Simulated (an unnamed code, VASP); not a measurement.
**One calculation of Pd, two programs**

```
CELL_PARAMETERS angstrom
1.36945 0.79065 2.23585
-1.36945 0.79065 2.23585
0.00000 -1.58130 2.23585
ATOMIC_POSITIONS crystal
Pd 0.00000 0.00000 0.00000
```

Alike in both runs: functional PBEsol; k mesh 9 × 9 × 9; occupations gaussian, width 0.1 eV; no spin polarisation.

The unnamed code relaxed the structure, and its values are those at the end. VASP's run is a single point on that final structure, the one shown.

```csv
,VASP,unnamed code
version,VASP 6.6.1,unnamed code
potentials or method,"VASP PAW PBE potentials, release 64 (Pd), cutoff 500 eV","scalar-relativistic, plane waves, PAW"
valence electrons in the cell,10,18
```

The unnamed code gave:

```
gap on the k mesh at the Fermi level (eV) : none
pressure (GPa)                            : 0.0
```

**Question.** Which values does VASP return?

**Answer.** gap on the k mesh at the Fermi level (eV): none; pressure (GPa): -0.3.

VASP's potentials were made for PBE, not for PBEsol. A gap of «none» marks a metal or a gap that the smearing closes. VASP's potentials hold 10 valence electrons a cell and the unnamed code's 18, so a difference there can come from the potentials and not from the codes.
